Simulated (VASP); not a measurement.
MgNb2O4:

```xyz
7
Lattice="0.0000 3.4825 3.4825 3.4825 0.0000 3.4825 3.4825 3.4825 0.0000" Properties=species:S:1:pos:R:3 pbc="T T T"
Mg    5.2237    5.2237    5.2237
Nb    1.7412    1.7412    1.7412
Nb    3.4825    3.4825    3.4825
O     0.7325    0.7325    0.7325
O     2.7499    2.7499    0.7325
O     2.7499    0.7325    2.7499
O     0.7325    2.7499    2.7499
```

The cell was generated, and may not be a known phase.

```yaml
Program: VASP 6.6.1
Task: relaxation of cell and atoms
Functional: PBE
Potentials_or_basis: VASP PAW PBE potentials, release 64 (Mg, Nb_sv, O)
Cutoff: 600 eV
k_mesh: 3 × 3 × 3
Occupations: gaussian, width 0.15 eV
Spin: no spin polarisation
```

At the start: pressure 44.3 GPa; volume 12.07 Å³/atom.

Problem. Where does the relaxation end?

Solution. Over 6 steps the energy falls by 439.2 meV/atom and the volume is 16.44 Å³/atom (+36.3 %); space group F-43m (No. 216, to 0.1 Å) before and after.

Step by step:
```csv
step,energy change (eV),largest force (eV/Å),pressure (GPa),volume (Å³)
1,0.0000,0.9235,44.26,84.47
2,0.3659,5.7977,-19.20,132.12
3,-2.1249,3.7674,0.95,103.71
4,-3.0436,0.7894,1.11,117.60
5,-3.0742,0.1081,0.55,115.35
6,-3.0742,0.0350,0.50,115.11
```

Final structure:
```
Mg Nb O
1.0
     0.00000    3.86090    3.86090
     3.86090    0.00000    3.86090
     3.86090    3.86090    0.00000
Mg Nb O
1 2 4
Direct
  0.75000 0.75000 0.75000
  0.25000 0.25000 0.25000
  0.50000 0.50000 0.50000
  0.11298 0.11298 0.11298
  0.11298 0.11298 0.66107
  0.11298 0.66107 0.11298
  0.66107 0.11298 0.11298
```

Caveat: the k points lie up to 0.47 Å⁻¹ apart in the final cell; the volume moved by over 15 % at a fixed basis, so the end points are rough; the relaxation stopped at a loose force limit of 0.08 eV/Å, so its end isn't a converged minimum.

Timing: the PBE cell relaxation behind this (7 atoms in its input) took 1.7 min of wall time on one MPI rank of Intel Xeon 8481C. Command: `mpirun -np 1 vasp_std > vasp.out`. The host was shared, so the time is rough.
